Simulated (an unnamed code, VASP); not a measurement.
Two plane-wave programs on HfS2

POSCAR

```
HfS2
1.0
    3.4487811585      0.0000000000      0.0000000000
   -1.7243905792      2.9867320953      0.0000000000
    0.0000000000      0.0000000000      5.9955086316
Hf S
1 2
Direct
    0.0000000000      0.0000000000      0.0000000000
    0.3333333333      0.6666666667      0.2529024917
    0.6666666667      0.3333333333      0.7470975083
```

Contents of INCAR.step1:

```
ALGO = Normal
EDIFF = 1E-5
ENCUT = 400
GGA = PE
GGA_COMPAT = False
ISIF = 2
ISMEAR = 0
LASPH = True
LREAL = False
LWAVE = True
NBANDS = 18
NELM = 120
PREC = Accurate
SIGMA = 0.01
```

INCAR.step2

```
ALGO = Normal
EDIFF = 1E-6
ENCUT = 400
GGA = PE
GGA_COMPAT = False
HFSCREEN = 0.2079
ISIF = 2
ISMEAR = 0
ISTART = 1
LASPH = True
LCHARG = True
LELF = True
LHFCALC = True
LREAL = False
LVHAR = True
LWAVE = False
NBANDS = 18
NELM = 120
PREC = Accurate
PRECFOCK = Normal
SIGMA = 0.01
```

Contents of KPOINTS:

```
k-points
0
Gamma
  6 6 4
```

Input for the unnamed code:

```yaml
crystal:
  lattice:
    - [3.4487811585, 0.0, 0.0]
    - [-1.7243905792, 2.9867320953, 0.0]
    - [0.0, 0.0, 5.9955086316]
  atoms:
    - { symbol: Hf, position: [0.0, 0.0, 0.0] }
    - { symbol: S, position: [0.3333333333, 0.6666666667, 0.2529024917] }
    - { symbol: S, position: [0.6666666667, 0.3333333333, 0.7470975083] }
kpoints:
  mp_grid: { grid: [6, 6, 4] }
  band_path:
    path:
      - [0.0, 0.0, 0.0]
      - [0.5, 0.0, 0.0]
      - [0.3333333333, 0.3333333333, 0.0]
      - [0.0, 0.0, 0.5]
      - [0.5, 0.0, 0.5]
      - [0.3333333333, 0.3333333333, 0.5]
      - [0.0, 0.25, 0.25]
      - [0.0, 0.5, 0.5]
    npoints: 1
hamiltonian:
  xc: hse06
scf:
  occupations: { method: fixed }
  n_extra_bands: 4
output:
  forces: true
  stress: true
  eigenvalues: true
```

Change from the starting cell: epitaxial_xy strain -5.0%.

Alike in both runs: task single point; functional HSE06; k mesh 6 × 6 × 4; no spin polarisation.

|  | VASP | unnamed code |
| --- | --- | --- |
| version | VASP 6.6.1 | unnamed code |
| potentials or method | VASP PAW PBE potentials, release 64 (Hf_pv, S) | plane waves, PAW |
| plane-wave cutoff (eV) | 400 | 420 |
| occupations | gaussian, width 0.01 eV | fixed |
| valence electrons in the cell | 22 | 38 |

```csv
,VASP,unnamed code,unnamed code less VASP
gap on the k mesh at the Fermi level (eV),1.08,1.09,+0.010
pressure (GPa),7.0,8.6,+1.53
"traceless stress, the component that is largest in VASP (GPa)",-6.83,-7.01,-0.177
rms of the force components (eV/Å),0.103,0.029,-0.0741
```

Atom by atom the forces differ by 0.074 eV/Å (rms over components). VASP's potentials hold 22 valence electrons a cell and the unnamed code's 38, so a difference there can come from the potentials and not from the codes. The unnamed code's warnings: stress exchange threshold loose, stress scf threshold loose.

Spin-orbit coupling is off throughout.

Cost of the runs:

- unnamed code: 54 s of wall time on 4 threads of an Arm Neoverse V1, started by `dft run input.yaml --threads 4 --pin off --max-ram 4608MiB --backend cpu --events-out ev --progress --plain --runs-dir out`.

Each time is that of a single run on a shared host, so it is rough. A run may also have computed things that aren't shown. The unnamed code was a development build.
